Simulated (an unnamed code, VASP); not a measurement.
La: VASP beside the unnamed code

```xyz
2
Lattice="3.7500 0.0000 0.0000 -1.8750 3.2476 0.0000 0.0000 0.0000 6.1307" Properties=species:S:1:pos:R:3 pbc="T T T"
La    0.0000    2.1651    1.5327
La    1.8750    1.0825    4.5980
```

Change from the starting cell: zz strain of +1 %, crystal datasets.

Alike in both runs: task electric field gradients; functional LDA; k mesh 11 × 11 × 6; occupations fermi-dirac, width 0.05 eV; no spin polarisation.

|  | VASP | unnamed code |
| --- | --- | --- |
| version | VASP 6.6.1 | unnamed code |
| potentials or method | VASP PAW LDA potentials, release 64 (La), cutoff 520 eV | all-electron PAW with datasets made for the crystal, scalar-relativistic |

```tsv
	VASP	unnamed code	unnamed code less VASP
pressure (GPa)	-3.3	-3.2	+0.09
traceless stress, the component that is largest in VASP (GPa)	-0.23	-0.22	+0.008
size of Vzz on the site where it differs most (V/Å²)	2.2	1.3	-0.92
```

LDA's correlation is that of Perdew and Zunger in VASP and of Perdew and Wang (1992) in the unnamed code. The unnamed code ran all-electron here, and VASP with PAW potentials.

Neither program's run includes spin-orbit coupling.

Time and hardware:

|  | VASP | unnamed code |
| --- | --- | --- |
| wall time | not given | 9.8 s |
| run on | 1 core | 1 thread |
| processor | Intel Xeon Platinum 8488C (Sapphire Rapids) | Intel Xeon 6975P-C (Granite Rapids) |
| launch command | `mpirun -np 1 vasp_std > vasp.out` | `dft run input.yaml --threads 1 --pin off --max-ram 3072MiB --backend cpu --events-out ev --progress --plain --runs-dir out` |

Each run was timed once on a shared host, so it is rough. A run may also have computed things that aren't shown. The unnamed code was a development build.
